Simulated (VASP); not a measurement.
# WC (P-6m2) in VASP: settings compared

Aim: see how the results for WC move with the level of theory and the settings. Levels: revPBE+D4, RPBE, PBEsol. Tasks: relaxation of shape and atoms at fixed volume, single point.

All numbers are computed with VASP 6.6.1; they aren't measurements. Logs are shortened: lines on timing, memory, paths and dates and some standing lists are left out, and cuts for length are marked.

**1. The cell of the first run**

Symmetry: P-6m2, No. 187, hexagonal system. The conventional cell has a = 2.857 Å, b = 2.857 Å, c = 2.792 Å, α = 90.00°, β = 90.00°, γ = 120.00°. Within 2.9 Å of W (site symmetry -6m2) lie 6 C at 2.16 Å and 8 W at 2.79 to 2.86 Å. C (site symmetry -6m2) has 6 W at 2.16 Å and 8 C at 2.79 to 2.86 Å within 2.9 Å.

**2. Relaxation of shape and atoms at fixed volume, revPBE+D4 (9.87 Å³/atom)**

The input, INCAR:

```
SYSTEM = WC
PREC = Accurate
ENCUT = 600
EDIFF = 1E-7
ISMEAR = 0
SIGMA = 0.05
LREAL = .False.
LASPH = .True.
NELM = 120
ALGO = Normal
ISIF = 4
LWAVE = .False.
LCHARG = .False.
GGA = RE
IVDW = 13
IBRION = 2
NSW = 60
EDIFFG = -0.01
GGA_COMPAT = .False.
NELMIN = 4
```

The input, KPOINTS:

```
regular mesh
0
Gamma
  10 10 8
  0 0 0
```

The input, POSCAR:

```
WC
1.0
    2.8568028764      0.0000000000      0.0000000000
   -1.4284014382      2.4740638646      0.0000000000
    0.0000000000      0.0000000000      2.7916340328
W C
1 1
Direct
    0.0000000000      0.0000000000      0.0000000000
    0.6666666667      0.3333333333      0.5000000000
```

Potentials or basis: VASP PAW PBE potentials, release 64 (W_sv, C).

On the command line:

```console
$ cat potpaw_PBE.64/W_sv/POTCAR potpaw_PBE.64/C/POTCAR > POTCAR
$ mpirun -np 1 vasp_std > vasp.out
```

OUTCAR:

```text
SYSTEM = WC
   PREC = Accurate
   ENCUT = 600
   EDIFF = 1E-7
   ISMEAR = 0
   LREAL = .False.
   LASPH = .True.
   NELM = 120
   ISIF = 4
   GGA = RE
   IVDW = 13
   IBRION = 2
   NSW = 60
   EDIFFG = -0.01
   NELMIN = 4

 ion  position               nearest neighbor table
   1  0.000  0.000  0.000-   2 2.16   2 2.16   2 2.16   2 2.16   2 2.16   2 2.16
   2  0.667  0.333  0.500-   1 2.16   1 2.16   1 2.16   1 2.16   1 2.16   1 2.16

  LATTYP: Found a hexagonal cell.
 ALAT       =     2.8568028764
 C/A-ratio  =     0.9771881903

  Lattice vectors:

 A1 = (   2.8568028764,   0.0000000000,   0.0000000000)
 A2 = (  -1.4284014382,   2.4740638646,   0.0000000000)
 A3 = (   0.0000000000,   0.0000000000,   2.7916340328)

Analysis of symmetry for initial positions (statically):
=====================================================================
 Subroutine PRICEL returns:
 Original cell was already a primitive cell.

 Routine SETGRP: Setting up the symmetry group for a
 hexagonal supercell.

 Subroutine GETGRP returns: Found 12 space group operations
 (whereof 12 operations were pure point group operations)
 out of a pool of 24 trial point group operations.

The static configuration has the point symmetry D_3h.

Analysis of symmetry for dynamics (positions and initial velocities):
=====================================================================
 Subroutine PRICEL returns:
 Original cell was already a primitive cell.

 Routine SETGRP: Setting up the symmetry group for a
 hexagonal supercell.

 Subroutine GETGRP returns: Found 12 space group operations
 (whereof 12 operations were pure point group operations)
 out of a pool of 24 trial point group operations.

The dynamic configuration has the point symmetry D_3h.

 Subroutine INISYM returns: Found 12 space group operations
 (whereof 12 operations are pure point group operations),
 and found     1 'primitive' translations

----------------------------------------------------------------------------------------

                                     Primitive cell

  volume of cell :      19.7310

  direct lattice vectors                    reciprocal lattice vectors
     2.856802876  0.000000000  0.000000000     0.350041653  0.202096642  0.000000000
    -1.428401438  2.474063865  0.000000000     0.000000000  0.404193285  0.000000000
     0.000000000  0.000000000  2.791634033     0.000000000  0.000000000  0.358213143

  length of vectors
     2.856802876  2.856802876  2.791634033     0.404193285  0.404193285  0.358213143

  position of ions in fractional coordinates (direct lattice)
     0.000000000  0.000000000  0.000000000
     0.666666667  0.333333333  0.500000000

  ion indices of the primitive-cell ions
   primitive index   ion index
                 1           1
                 2           2

----------------------------------------------------------------------------------------

 KPOINTS: regular mesh

Automatic generation of k-mesh.
 Grid dimensions read from file:
 generate k-points for:   10   10    8

 Generating k-lattice:

  Cartesian coordinates                     Fractional coordinates (reciprocal lattice)
     0.035004165  0.020209664  0.000000000     0.100000000 -0.000000000  0.000000000
     0.000000000  0.040419328  0.000000000     0.000000000  0.100000000  0.000000000
     0.000000000  0.000000000  0.044776643     0.000000000  0.000000000  0.125000000

  Length of vectors
     0.040419328  0.040419328  0.044776643

  Shift w.r.t. Gamma in fractional coordinates (k-lattice)
     0.000000000  0.000000000  0.000000000

 Subroutine IBZKPT returns following result:
 ===========================================

 Found     70 irreducible k-points:

 Following reciprocal coordinates:
            Coordinates               Weight
  0.000000  0.000000  0.000000      1.000000
  0.100000 -0.000000  0.000000      6.000000
  0.200000 -0.000000  0.000000      6.000000
  0.300000 -0.000000  0.000000      6.000000
  0.400000 -0.000000  0.000000      6.000000
  0.500000 -0.000000  0.000000      3.000000
[... 16 lines left out ...]
  0.300000  0.100000  0.125000     24.000000
  0.400000  0.100000  0.125000     24.000000
 [... further k-points ...]
   k-points           NKPTS =     70   k-points in BZ     NKDIM =     70   number of bands    NBANDS=     13
   number of dos      NEDOS =    301   number of ions     NIONS =      2
   total plane-waves  NPLWV =  13824
   dimension x,y,z NGX =    24 NGY =   24 NGZ =   24
   dimension x,y,z NGXF=    48 NGYF=   48 NGZF=   48
   ions per type =               1   1
   NGX,Y,Z   is equivalent  to a cutoff of  13.97, 13.97, 14.29 a.u.
   NGXF,Y,Z  is equivalent  to a cutoff of  27.93, 27.93, 28.58 a.u.
 SYSTEM =  WC
   PREC   = accura    normal or accurate (medium, high low for compatibility)
   ISTART =      0    job   : 0-new  1-cont  2-samecut
   ICHARG =      2    charge: 1-file 2-atom 10-const
   ISPIN  =      1    spin polarized calculation?
   LNONCOLLINEAR =      F non collinear calculations
   LSORBIT =      F    spin-orbit coupling
   LASPH  =      T    aspherical Exc in radial PAW
   ENCUT  =  600.0 eV  44.10 Ry    6.64 a.u.   5.71  5.71  5.58*2*pi/ulx,y,z
   NELM   =    120;   NELMIN=  4; NELMDL= -5     # of ELM steps
   EDIFF  = 0.1E-06   stopping-criterion for ELM
   LREAL  =      F    real-space projection
   EDIFFG = -.1E-01   stopping-criterion for IOM
   NSW    =     60    number of steps for IOM
   IBRION =      2    ionic relax: 0-MD 1-quasi-New 2-CG
   NFREE  =      1    steps in history (QN), initial steepest desc. (CG)
   ISIF   =      4    stress and relaxation
   ISYM   =      2    0-nonsym 1-usesym 2-fastsym
   POTIM  = 0.5000    time-step for ionic-motion
   TEBEG  =    0.0;   TEEND  =   0.0 temperature during run
   PSTRESS=    0.0 pullay stress
   NELECT =      18.0000    total number of electrons
   NUPDOWN=      -1.0000    fix difference up-down
   EMIN   =  10.00;   EMAX   =-10.00  energy-range for DOS
   EFERMI =   0.00;   METHOD = LEGACY
   ISMEAR =     0;   SIGMA  =   0.05  broadening in eV -4-tet -1-fermi 0-gaus
   EFERMI_NEDOS =   21; number of points for ismear=-14 and -15
   IALGO  =     38    algorithm
   IMIX   =      4    mixing-type and parameters
     AMIX     =   0.40;   BMIX     =  1.00
     AMIX_MAG =   1.60;   BMIX_MAG =  1.00
  volume/ion in A,a.u.               =       9.87        66.58
  Fermi-wavevector in a.u.,A,eV,Ry     =   1.587751  3.000415 34.299659  2.520954
  Thomas-Fermi vector in A             =   2.686860
   LORBIT       =      0    0 simple, 1 ext, 2 COOP (PROOUT), +10 PAW based schemes
   GGA     = RE    functional components
   LHFCALC =     F    Hartree Fock is set to
   AEXX    =    0.0000 exact exchange contribution
   IVDW    =    13    specifies the selected vdW correction
   LEPSILON=     F    determine dielectric tensor
   LRPA    =     F    only Hartree local field effects (RPA)
 conjugate gradient relaxation of ions
 non-spin polarized calculation
 Gauss-broadening in eV      SIGMA  =   0.05
  energy-cutoff  :      600.00
  volume of cell :       19.73
 maximum number of plane-waves:       671
 NGX is ok and might be reduce to    24

--------------------------------------- Ionic step        1  -------------------------------------------

 number of electron      18.0000000 magnetization

 Free energy of the ion-electron system (eV)
  ---------------------------------------------------
  ext. energy  EPLUGINS =         0.00000000
  ---------------------------------------------------
  free energy    TOTEN  =       -21.45090975 eV

  energy without entropy =      -21.45063198  energy(sigma->0) =      -21.45077087

------------------------ aborting loop because EDIFF is reached ----------------------------------------

  DFT-D4 for vdW energy calculation

  Edisp (eV):   -1.70817

  FORCE on cell =-STRESS in cart. coord.  units (eV):
  Direction    XX          YY          ZZ          XY          YZ          ZX
  --------------------------------------------------------------------------------------
  -------------------------------------------------------------------------------------
  Total       2.30627     2.30627     2.48499     0.00000    -0.00000     0.00000
  in kB     187.27159   187.27159   201.78380     0.00000    -0.00000     0.00000
  external pressure =      192.11 kB  Pullay stress =        0.00 kB
[... 61 lines left out ...]
  energy  without entropy=      -23.1585711520  energy(sigma->0) =      -23.15877756

--------------------------------------- Ionic step        3  -------------------------------------------

 number of electron      18.0000000 magnetization

 Free energy of the ion-electron system (eV)
  ---------------------------------------------------
  ext. energy  EPLUGINS =         0.00000000
  ---------------------------------------------------
  free energy    TOTEN  =       -21.45101639 eV

  energy without entropy =      -21.45068011  energy(sigma->0) =      -21.45084825

 E-fermi :  11.9100     XC(G=0): -14.0518

 val. band max:       11.8942543655   @ k =   0.4000   0.2000   0.0000
 cond. band min:      11.9503421134   @ k =   0.0000   0.0000   0.0000
 fundamental gap:      0.0560877479
 Fermi energy:        11.9099647775

 k-point     1 :       0.0000    0.0000    0.0000
  band No.  band energies     occupation
      1     -62.0318      2.00000
      2     -26.0192      2.00000
      3     -25.8803      2.00000
      4     -25.8803      2.00000
      5      -2.9983      2.00000
      6       7.2673      2.00000
      7       8.3564      2.00000
      8       8.3564      2.00000
      9      11.9503      0.25344
     10      15.3609      0.00000
     11      15.3609      0.00000
     12      17.7950      0.00000
     13      17.7950      0.00000
[... 353 lines left out ...]
 k-point    24 :       0.4000    0.1000    0.1250
  band No.  band energies     occupation
      1     -61.9500      2.00000
      2     -26.7904      2.00000
      3     -26.1495      2.00000
      4     -26.0042      2.00000
      5       0.6322      2.00000
      6       4.6815      2.00000
      7       7.3811      2.00000
      8       9.0660      2.00000
      9      10.4112      2.00000
     10      14.8447      0.00000
     11      16.2730      0.00000
     12      17.2520      0.00000
     13      19.2512      0.00000

 [... further k-points ...]

------------------------ aborting loop because EDIFF is reached ----------------------------------------

  DFT-D4 for vdW energy calculation

  Edisp (eV):   -1.70817

  FORCE on cell =-STRESS in cart. coord.  units (eV):
  Direction    XX          YY          ZZ          XY          YZ          ZX
  --------------------------------------------------------------------------------------
  -------------------------------------------------------------------------------------
  Total       2.35723     2.35723     2.35755     0.00000    -0.00000     0.00000
  in kB     191.40922   191.40922   191.43551     0.00000    -0.00000     0.00000
  external pressure =      191.42 kB  Pullay stress =        0.00 kB
[... 17 lines left out ...]
  FREE ENERGIE OF THE ION-ELECTRON SYSTEM (eV)
  ---------------------------------------------------
  free  energy   TOTEN  =       -23.1591871661 eV

  energy  without entropy=      -23.1588508822  energy(sigma->0) =      -23.15901902

 reached required accuracy - stopping structural energy minimisation
```

Run time: 26 s. Hardware: 1 thread of Intel Xeon 8481C, shared host; peak memory 0.16 GiB.

Results:

```
Free energy                : -23.1592 eV
Energy gained by relaxing  : 0.1 meV/atom
Ionic steps                : 3
Pressure after relaxing    : 19.1 GPa
Band gap on the k mesh     : zero (bands 9 and 10 overlap by 1.32 eV)
Dispersion energy per atom : -0.854 eV
```

Step by step:
```
step  energy change (eV)  largest force (eV/Å)  pressure (GPa)  volume (Å³)
   1              0.0000                0.0000           19.21        19.73
   2              0.0001                0.0000           19.05        19.73
   3             -0.0001                0.0000           19.14        19.73
```

Final structure:
```xyz
2
Lattice="2.8551 0.0000 0.0000 -1.4275 2.4726 0.0000 0.0000 0.0000 2.7950" Properties=species:S:1:pos:R:3 pbc="T T T"
W    -1.4275    2.4726    2.7950
C     1.4275    0.8242    1.3975
```

Caveat: the PAW data sets were made with another functional, which shifts forces and pressure a little; spin-orbit coupling is left out, which moves the levels of the heavy elements.

**3. Single point, RPBE (11.07 Å³/atom)**

This run uses another cell than the first one, of 11.07 Å³/atom.

The input, INCAR:

```
SYSTEM = WC
PREC = Accurate
ENCUT = 600
EDIFF = 1E-6
ISMEAR = 0
SIGMA = 0.05
LREAL = .False.
LASPH = .True.
NELM = 120
ALGO = Normal
ISIF = 2
LWAVE = .False.
LCHARG = .True.
GGA = RP
LELF = .True.
LVHAR = .True.
NBANDS = 16
GGA_COMPAT = .False.
```

KPOINTS is that of step 2.

The input, POSCAR:

```
WC
1.0
    2.9758959941      0.0000000000      0.0000000000
   -1.4879479970      2.5772015299      0.0000000000
    0.0000000000      0.0000000000      2.8868979567
W C
1 1
Direct
    0.0000000000      0.0000000000      0.0000000000
    0.6666666667      0.3333333333      0.5000000000
```

Potentials or basis: VASP PAW PBE potentials, release 64 (W_sv, C).

On the command line:

```console
$ cat potpaw_PBE.64/W_sv/POTCAR potpaw_PBE.64/C/POTCAR > POTCAR
$ mpirun -np 1 vasp_std > vasp.out
```

It took 36 s on 1 thread of AMD EPYC (Zen 3), shared host; peak memory 0.13 GiB.

It converged, with:

```
Free energy            : -21.3815 eV
Pressure               : -12.7 GPa
Band gap on the k mesh : zero (bands 9 and 10 overlap by 1.09 eV)
```

Stress tensor (GPa, compression positive):
```
-12.74   0.00   0.00
  0.00 -12.74   0.00
  0.00   0.00 -12.50
```

Levels at points of the mesh, in eV from the Fermi level:
```csv
k point,band 5,band 6,band 7,band 8,band 9,band 10,band 11,band 12,band 13,band 14
"(0.00, 0.00, 0.00)",-13.98,-3.92,-3.08,-3.08,0.16,2.99,2.99,5.34,5.34,5.88
"(0.50, 0.00, 0.00)",-10.87,-6.72,-3.25,-3.24,-0.45,2.21,4.16,4.44,6.54,9.20
"(0.00, 0.00, 0.50)",-10.32,-8.20,-1.88,-1.88,-0.47,-0.47,3.53,4.36,4.36,9.59
"(0.50, 0.00, 0.50)",-10.90,-6.03,-4.01,-4.00,0.21,4.03,4.88,6.07,8.57,9.32
```

Caveat: the cell stands under tension; the PAW data sets were made with another functional, which shifts forces and pressure a little; spin-orbit coupling is left out, which moves the levels of the heavy elements.

**4. Single point, PBEsol**

This run uses another cell than the first one, of 10.31 Å³/atom.

The input, INCAR:

```
SYSTEM = WC
PREC = Accurate
ENCUT = 600
EDIFF = 1E-6
ISMEAR = 0
SIGMA = 0.05
LREAL = .FALSE.
LASPH = .TRUE.
NELM = 120
ALGO = Normal
ISIF = 2
LWAVE = .FALSE.
LCHARG = .FALSE.
GGA = PS
NBANDS = 16
GGA_COMPAT = .FALSE.
```

The input, KPOINTS:

```
Automatic mesh
0
G
  10 10 8
  0 0 0
```

The input, POSCAR:

```
WC
1.0
    2.9016711463      0.0000000000      0.0000000000
   -1.4508355731      2.5129209261      0.0000000000
    0.0000000000      0.0000000000      2.8267186519
W C
1 1
Direct
    0.0000000000      0.0000000000      0.0000000000
    0.6666666667      0.3333333333      0.5000000000
```

On the command line:

```console
$ cat potpaw_PBE.64/W_sv/POTCAR potpaw_PBE.64/C/POTCAR > POTCAR
$ mpirun -np 1 vasp_std > vasp.out
```

Run time: 23 s. Hardware: 1 thread of Intel Xeon 8481C, shared host; peak memory 0.16 GiB.

The run converged. Its results:

* Free energy: -23.9057 eV
* Pressure: 0.5 GPa
* Band gap on the k mesh: zero (bands 9 and 10 overlap by 1.22 eV)

Stress tensor (GPa, compression positive):
```
0.38 0.00 0.00
0.00 0.38 0.00
0.00 0.00 0.73
```

Levels at points of the mesh, in eV from the Fermi level:
```
           k point  band 6  band 7  band 8  band 9  band 10  band 11  band 12  band 13
(0.00, 0.00, 0.00)   -4.39   -3.39   -3.39    0.11     3.24     3.24     5.67     5.67
(0.50, 0.00, 0.00)   -7.10   -3.65   -3.64   -0.48     2.34     4.55     4.91     6.90
(0.00, 0.00, 0.50)   -8.74   -2.07   -2.07   -0.62    -0.62     3.73     4.51     4.51
(0.50, 0.00, 0.50)   -6.53   -4.39   -4.22    0.29     4.46     5.37     6.70     9.26
```

Caveat: the PAW data sets were made with another functional, which shifts forces and pressure a little; spin-orbit coupling is left out, which moves the levels of the heavy elements.

**5. Relaxation of shape and atoms at fixed volume, PBEsol (10.26 Å³/atom)**

This run uses another cell than the first one, of 10.26 Å³/atom.

The input, INCAR:

```
SYSTEM = WC
PREC = Accurate ; ENCUT = 600
EDIFF = 1E-7 ; ISMEAR = 0
SIGMA = 0.05 ; LREAL = .False.
LASPH = .True. ; NELM = 120
ALGO = Normal ; ISIF = 4
LWAVE = .False. ; LCHARG = .False.
GGA = PS ; IBRION = 2
NSW = 60 ; EDIFFG = -0.01
GGA_COMPAT = .False. ; NELMIN = 4
```

The input, KPOINTS:

```
Automatic mesh
0
Gamma
  10 10 8
  0 0 0
```

The input, POSCAR:

```
WC
1.0
    2.8970692126      0.0000000000      0.0000000000
   -1.4485346063      2.5089355347      0.0000000000
    0.0000000000      0.0000000000      2.8222355898
W C
1 1
Direct
    0.0000000000      0.0000000000      0.0000000000
    0.6666666667      0.3333333333      0.5000000000
```

On the command line:

```console
$ cat potpaw_PBE.64/W_sv/POTCAR potpaw_PBE.64/C/POTCAR > POTCAR
$ mpirun -np 1 vasp_std > vasp.out
```

Wall time 24 s (1 thread of Intel Xeon 8481C, shared host); peak memory 0.16 GiB.

Results (log left out):

```yaml
Free_energy: -23.9047 eV
Energy_gained_by_relaxing: 0.0 meV/atom
Ionic_steps: 3
Pressure_after_relaxing: 2.4 GPa
Band_gap_on_the_k_mesh: zero (bands 9 and 10 overlap by 1.23 eV)
```

Final structure:
```yaml
crystal:
  lattice:
    - [2.89625, 0.00000, 0.00000]
    - [-1.44812, 2.50822, 0.00000]
    - [0.00000, 0.00000, 2.82384]
  atoms:
    - { symbol: W, position: [0.00000, 0.00000, 0.00000] }
    - { symbol: C, position: [0.66667, 0.33333, 0.50000] }
```

Levels at points of the mesh, in eV from the Fermi level:
| k point | band 6 | band 7 | band 8 | band 9 | band 10 | band 11 | band 12 | band 13 |
| --- | --- | --- | --- | --- | --- | --- | --- | --- |
| (0.00, 0.00, 0.00) | -4.42 | -3.41 | -3.41 | 0.10 | 3.26 | 3.26 | 5.70 | 5.70 |
| (0.50, 0.00, 0.00) | -7.12 | -3.68 | -3.67 | -0.48 | 2.35 | 4.58 | 4.95 | 6.92 |
| (0.00, 0.00, 0.50) | -8.77 | -2.08 | -2.08 | -0.63 | -0.63 | 3.73 | 4.53 | 4.53 |
| (0.50, 0.00, 0.50) | -6.56 | -4.41 | -4.23 | 0.30 | 4.49 | 5.40 | 6.74 | 9.31 |

Caveat: the PAW data sets were made with another functional, which shifts forces and pressure a little; spin-orbit coupling is left out, which moves the levels of the heavy elements.

**6. Summary**

```csv
task,level,cell,gap on the mesh (eV),pressure (GPa)
relaxation of shape and atoms at fixed volume,revPBE+D4,"relaxed from a = 2.857, b = 2.857, c = 2.792 Å, angles 90.0, 90.0, 120.0°, 2 atoms",none,19.1
single point,RPBE,"a = 2.976, b = 2.976, c = 2.887 Å, angles 90.0, 90.0, 120.0°, 2 atoms",none,-12.7
single point,PBEsol,"a = 2.902, b = 2.902, c = 2.827 Å, angles 90.0, 90.0, 120.0°, 2 atoms",none,0.5
relaxation of shape and atoms at fixed volume,PBEsol,"relaxed from a = 2.897, b = 2.897, c = 2.822 Å, angles 90.0, 90.0, 120.0°, 2 atoms",none,2.4
```

Alike in all rows: potentials or basis VASP PAW PBE potentials, release 64 (W_sv, C); no spin polarisation; k mesh 10 × 10 × 8; cutoff (eV) 600; smearing gaussian 0.05 eV.

Caveats: the PAW data sets were made with another functional, which shifts forces and pressure a little; spin-orbit coupling is left out, which moves the levels of the heavy elements; the cell stands under tension (at least some runs).

Absolute energies hang on the potentials; compare differences alone.

The gap in the log of VASP goes by the Fermi energy; the results here count the filled bands.